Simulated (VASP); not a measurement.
# CdS (Fm-3m) in VASP: elastic constants with r2SCAN

Aim: the elastic constants of CdS with r2SCAN.

Everything below comes from runs of VASP 6.6.1. Logs are shortened: lines on timing, memory, paths and dates and some standing lists are left out, and cuts for length are marked.

## 1. The cell of the first run

It takes space group Fm-3m (No. 225, cubic). The conventional cell has a = 5.432 Å, b = 5.432 Å, c = 5.432 Å, α = 90.00°, β = 90.00°, γ = 90.00°. Within 3.6 Å of Cd (site symmetry m-3m) lie 6 S at 2.72 Å. S (site symmetry m-3m) has 6 Cd at 2.72 Å within 3.6 Å.

## 2. Elastic constants, r2SCAN

INCAR

```
  PREC = Accurate
  ENCUT = 600
  EDIFF = 1E-8
  ISMEAR = 0
  SIGMA = 0.01
  LREAL = F
  LASPH = T
  NELM = 100
  ALGO = Normal
  ISIF = 3
  LWAVE = F
  LCHARG = T
  METAGGA = R2SCAN
  LMIXTAU = T
  IBRION = 6
  NFREE = 2
  POTIM = 0.015
  NSW = 1
```

KPOINTS

```
Automatic mesh
0
Gamma
  8 8 8
```

POSCAR

```
CdS
1.0
    0.0000000000      2.7162298536      2.7162298536
    2.7162298536      0.0000000000      2.7162298536
    2.7162298536      2.7162298536      0.0000000000
Cd S
1 1
Direct
    0.0000000000      0.0000000000      0.0000000000
    0.5000000000      0.5000000000      0.5000000000
```

Potentials or basis: VASP PAW PBE potentials, release 64 (Cd, S).

Launch:

```bash
cat potpaw_PBE.64/Cd/POTCAR potpaw_PBE.64/S/POTCAR > POTCAR
mpirun -np 1 vasp_std > vasp.out
```

OUTCAR:

```text
PREC = Accurate
   ENCUT = 600
   EDIFF = 1E-8
   ISMEAR = 0
   LREAL = F
   LASPH = T
   NELM = 100
   ISIF = 3
   METAGGA = R2SCAN
   IBRION = 6
   NFREE = 2
   POTIM = 0.015
   NSW = 1

 ion  position               nearest neighbor table
   1  0.000  0.000  0.000-   2 2.72   2 2.72   2 2.72   2 2.72   2 2.72   2 2.72
   2  0.500  0.500  0.500-   1 2.72   1 2.72   1 2.72   1 2.72   1 2.72   1 2.72

  LATTYP: Found a face centered cubic cell.
 ALAT       =     5.4324597072

  Lattice vectors:

 A1 = (   0.0000000000,   2.7162298536,   2.7162298536)
 A2 = (   2.7162298536,   0.0000000000,   2.7162298536)
 A3 = (   2.7162298536,   2.7162298536,   0.0000000000)

Analysis of symmetry for initial positions (statically):
=====================================================================
 Subroutine PRICEL returns:
 Original cell was already a primitive cell.

 Routine SETGRP: Setting up the symmetry group for a
 face centered cubic supercell.

 Subroutine GETGRP returns: Found 48 space group operations
 (whereof 48 operations were pure point group operations)
 out of a pool of 48 trial point group operations.

The static configuration has the point symmetry O_h .

Analysis of symmetry for dynamics (positions and initial velocities):
=====================================================================
 Subroutine PRICEL returns:
 Original cell was already a primitive cell.

 Routine SETGRP: Setting up the symmetry group for a
 face centered cubic supercell.

 Subroutine GETGRP returns: Found 48 space group operations
 (whereof 48 operations were pure point group operations)
 out of a pool of 48 trial point group operations.

The dynamic configuration has the point symmetry O_h .

 Subroutine INISYM returns: Found 48 space group operations
 (whereof 48 operations are pure point group operations),
 and found     1 'primitive' translations

----------------------------------------------------------------------------------------

                                     Primitive cell

  volume of cell :      40.0802

  direct lattice vectors                    reciprocal lattice vectors
     0.000000000  2.716229854  2.716229854    -0.184078678  0.184078678  0.184078678
     2.716229854  0.000000000  2.716229854     0.184078678 -0.184078678  0.184078678
     2.716229854  2.716229854  0.000000000     0.184078678  0.184078678 -0.184078678

  length of vectors
     3.841329097  3.841329097  3.841329097     0.318833623  0.318833623  0.318833623

  position of ions in fractional coordinates (direct lattice)
     0.000000000  0.000000000  0.000000000
     0.500000000  0.500000000  0.500000000

  ion indices of the primitive-cell ions
   primitive index   ion index
                 1           1
                 2           2

----------------------------------------------------------------------------------------

 KPOINTS: Automatic mesh

Automatic generation of k-mesh.
 Grid dimensions read from file:
 generate k-points for:    8    8    8

 Generating k-lattice:

  Cartesian coordinates                     Fractional coordinates (reciprocal lattice)
    -0.023009835  0.023009835  0.023009835     0.125000000  0.000000000  0.000000000
     0.023009835 -0.023009835  0.023009835     0.000000000  0.125000000  0.000000000
[... 112 lines left out ...]
  Direction    XX          YY          ZZ          XY          YZ          ZX
  --------------------------------------------------------------------------------------
  -------------------------------------------------------------------------------------
  Total        0.3609913      0.3609913      0.3609913      0.0000000      0.0000000      0.0000000
  in kB       14.4303799     14.4303799     14.4303799      0.0000000      0.0000000      0.0000000
  external PRESSURE =      14.4303799 kB  Pullay stress =       0.0000000 kB
[... 89 lines left out ...]
  FREE ENERGIE OF THE ION-ELECTRON SYSTEM (eV)
  ---------------------------------------------------
  free  energy   TOTEN  =       -29.5117398015 eV

  energy  without entropy=      -29.5117398015  energy(sigma->0) =      -29.51173980

[... ionic steps 4 to 14 ...]

--------------------------------------- Ionic step       15  -------------------------------------------

 number of electron      18.0000001 magnetization

------------------------ aborting loop because EDIFF is reached ----------------------------------------
[... 67 lines left out ...]
--------------------------------------- Ionic step       17  -------------------------------------------

 number of electron      17.9999998 magnetization

 Free energy of the ion-electron system (eV)
  ---------------------------------------------------
  ext. energy  EPLUGINS =         0.00000000
  ---------------------------------------------------
  free energy    TOTEN  =       -29.52141332 eV

  energy without entropy =      -29.52141332  energy(sigma->0) =      -29.52141332

 E-fermi :   2.9355     XC(G=0): -11.0668

 val. band max:        2.8686764228   @ k =   0.5000   0.0000   0.0000
 cond. band min:       3.6028883391   @ k =   0.5000   0.5000   0.0000
 fundamental gap:      0.7342119163
 Fermi energy:         2.9354605031

 k-point     1 :       0.0000    0.0000    0.0000
  band No.  band energies     occupation
      1     -10.5586      2.00000
      2      -5.0159      2.00000
      3      -5.0153      2.00000
      4      -5.0145      2.00000
      5      -5.0145      2.00000
      6      -5.0143      2.00000
      7       2.0764      2.00000
      8       2.0764      2.00000
      9       2.0764      2.00000
     10       4.5136      0.00000
     11      12.6008      0.00000
     12      12.6008      0.00000
     13      12.6015      0.00000
[... 354 lines left out ...]
  band No.  band energies     occupation
      1      -9.4105      2.00000
      2      -5.2741      2.00000
      3      -5.1236      2.00000
      4      -5.0753      2.00000
      5      -4.7893      2.00000
      6      -4.6870      2.00000
      7      -1.7117      2.00000
      8       0.9808      2.00000
      9       1.9063      2.00000
     10       7.3523      0.00000
     11       8.5477      0.00000
     12      10.9097      0.00000
     13      11.6860      0.00000

 [... further k-points ...]

------------------------ aborting loop because EDIFF is reached ----------------------------------------

  FORCE on cell =-STRESS in cart. coord.  units (eV):
  Direction    XX          YY          ZZ          XY          YZ          ZX
  --------------------------------------------------------------------------------------
  -------------------------------------------------------------------------------------
  Total        0.3669191      0.3605939      0.3605939      0.0000000      0.0000000      0.0000000
  in kB       14.6673400     14.4144943     14.4144943      0.0000000      0.0000000      0.0000000
  external PRESSURE =      14.4987762 kB  Pullay stress =       0.0000000 kB
[... 17 lines left out ...]
  FREE ENERGIE OF THE ION-ELECTRON SYSTEM (eV)
  ---------------------------------------------------
  free  energy   TOTEN  =       -29.5214133162 eV

  energy  without entropy=      -29.5214133162  energy(sigma->0) =      -29.52141332

 INTERNAL STRAIN TENSORS FROM STRAINED CELLS
 ============================================

 INTERNAL STRAIN TENSOR FOR ION    1 for displacements in x,y,z  (eV/Angst):
          X           Y           Z          XY          YZ          ZX
  --------------------------------------------------------------------------------
  x     0.00000     0.00000     0.00000    -0.00000     0.00000    -0.00000
  y     0.00000     0.00000    -0.00000     0.00000    -0.00000     0.00000
  z    -0.00000     0.00000    -0.00000     0.00000     0.00000    -0.00000

 INTERNAL STRAIN TENSORS FROM DISPLACED ATOMS
 ============================================

 INTERNAL STRAIN TENSOR FOR ION    1 for displacements in x,y,z  (eV/Angst):
          X           Y           Z          XY          YZ          ZX
  --------------------------------------------------------------------------------
  x     0.00000     0.00000     0.00000     0.00000     0.00000     0.00000
  y     0.00000     0.00000     0.00000     0.00000     0.00000     0.00000
  z     0.00000     0.00000     0.00000     0.00000     0.00000     0.00000

 INTERNAL STRAIN TENSOR FOR ION    2 for displacements in x,y,z  (eV/Angst):
          X           Y           Z          XY          YZ          ZX
  --------------------------------------------------------------------------------
  x     0.00000     0.00000     0.00000     0.00000     0.00000     0.00000
  y     0.00000     0.00000     0.00000     0.00000     0.00000     0.00000
  z     0.00000     0.00000     0.00000     0.00000     0.00000     0.00000

 Eigenvectors and eigenvalues of the dynamical matrix
 ----------------------------------------------------

   1 f  =    4.472108 THz    28.099084 2PiTHz  149.173472 cm-1    18.495145 meV
             X         Y         Z           dx          dy          dz
      0.000000  0.000000  0.000000    -0.469938    0.000000    0.000000
      2.716230  2.716230  2.716230     0.882700    0.000000    0.000000
[... 21 lines left out ...]
   6 f/i=    0.005946 THz     0.037361 2PiTHz    0.198346 cm-1     0.024592 meV
             X         Y         Z           dx          dy          dz
      0.000000  0.000000  0.000000    -0.882700    0.000000    0.000000
      2.716230  2.716230  2.716230    -0.469938    0.000000    0.000000

--------------------------------------------------------------------------------------------------------

 ELASTIC MODULI CONTR FROM IONIC RELAXATION (kBar)
 Direction    XX          YY          ZZ          XY          YZ          ZX
 --------------------------------------------------------------------------------
 XX           0.0000      0.0000      0.0000      0.0000      0.0000      0.0000
 YY           0.0000      0.0000      0.0000      0.0000      0.0000      0.0000
 ZZ           0.0000      0.0000      0.0000      0.0000      0.0000      0.0000
 XY           0.0000      0.0000      0.0000      0.0000      0.0000      0.0000
 YZ           0.0000      0.0000      0.0000      0.0000      0.0000      0.0000
 ZX           0.0000      0.0000      0.0000      0.0000      0.0000      0.0000
 --------------------------------------------------------------------------------

 TOTAL ELASTIC MODULI (kBar)
 Direction    XX          YY          ZZ          XY          YZ          ZX
 --------------------------------------------------------------------------------
 XX        1496.5310    569.4923    569.4923     -0.0000      0.0000      0.0000
 YY         569.4923   1496.5310    569.4923     -0.0000      0.0000     -0.0000
 ZZ         569.4923    569.4923   1496.5310      0.0000     -0.0000     -0.0000
 XY          -0.0000     -0.0000      0.0000    369.9596     -0.0000      0.0000
 YZ           0.0000      0.0000     -0.0000     -0.0000    369.9596     -0.0000
 ZX           0.0000     -0.0000     -0.0000      0.0000     -0.0000    369.9596
 --------------------------------------------------------------------------------
```

It took 21 min on 1 thread of Intel Xeon 6975P-C (Granite Rapids), shared host; peak memory 0.3 GiB.

What came out:

```yaml
Elastic_constants_C11_C12_C44: 151, 58, 37 GPa
Voigt_bulk_modulus: 89 GPa
Highest_phonon_frequency_at_Γ_LO-TO_splitting_left_out: 149 cm⁻¹
```

Phonon frequencies in cm⁻¹ (negative: imaginary):
```
              q point        frequencies
(0.000, 0.000, 0.000)  0 0 0 149 149 149
```

Elastic tensor in Voigt notation (GPa, in the Cartesian axes of the cell as first typed):
```
151  58  58   0   0   0
 58 151  58   0   0   0
 58  58 151   0   0   0
  0   0   0  37   0   0
  0   0   0   0  37   0
  0   0   0   0   0  37
```

Clamped-ion elastic tensor (GPa):
```
151  58  58   0   0   0
 58 151  58   0   0   0
 58  58 151   0   0   0
  0   0   0  37   0   0
  0   0   0   0  37   0
  0   0   0   0   0  37
```

On the elastic constants: the cell is under a pressure of 1.4 GPa, the mean of the first three numbers on the first "in kB" line of OUTCAR. With IBRION = 6, VASP's tables follow a convention in which the nine constants of the upper-left block (C11, C12, …, C33) lack the cell's pressure, while stability, moduli and sound speeds follow from the slopes of stress against strain, which include it. So 1.4 GPa was added to those nine, and the others, such as C44, are unchanged. That makes C11 151 GPa in place of 150, and the Voigt bulk modulus 89 GPa in place of 88. The table in the OUTCAR excerpt is as VASP printed it.

Caveat: the cell is under stress, which shifts elastic constants; the PAW data sets were made with another functional, which shifts forces and pressure a little.
